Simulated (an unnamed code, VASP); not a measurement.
## Two plane-wave programs on TiSe2

```xyz
3
Lattice="3.4882 0.0000 0.0000 -1.7441 3.0209 0.0000 0.0000 0.0000 5.9229" Properties=species:S:1:pos:R:3 pbc="T T T"
Se    1.7441    1.0070    4.4113
Se    0.0000    2.0139    1.5115
Ti    0.0000    0.0000    0.0000
```

Alike in both runs: task single point; functional PBE; k mesh 9 × 9 × 5; occupations fermi-dirac, width 0.05 eV; no spin polarisation.

|  | VASP | unnamed code |
| --- | --- | --- |
| version | VASP 6.6.1 | unnamed code |
| potentials or method | VASP PAW PBE potentials, release 64 (Se, Ti_sv) | unnamed-code PAW |
| plane-wave cutoff (eV) | 500 | 420 |
| valence electrons in the cell | 24 | 44 |

VASP gave:

```
gap on the k mesh at the Fermi level (eV)                     : none
pressure (GPa)                                                : 5.3
traceless stress, the component that is largest in VASP (GPa) : 0.89
rms of the force components (eV/Å)                            : 0.246
```

Task: Which values does the unnamed code return?

Result: gap on the k mesh at the Fermi level (eV): none; pressure (GPa): 5.2; traceless stress, the component that is largest in VASP (GPa): 0.87; rms of the force components (eV/Å): 0.237.

Atom by atom the forces differ by 0.009 eV/Å (rms over components). A gap of «none» marks a metal or a gap that the smearing closes. VASP's potentials hold 24 valence electrons a cell and the unnamed code's 44, so a difference there can come from the potentials and not from the codes.

Time and hardware:

- unnamed code: 1.7 s of wall time on 2 threads of an Arm Neoverse V2, started by `dft run input.yaml --threads 2 --pin off --max-ram 5632MiB --backend cpu --events-out ev --progress --plain --runs-dir out`.

Each run was timed once on a host shared with other jobs, which can slow it. A time includes anything else that the run computed. The unnamed code was a development build.
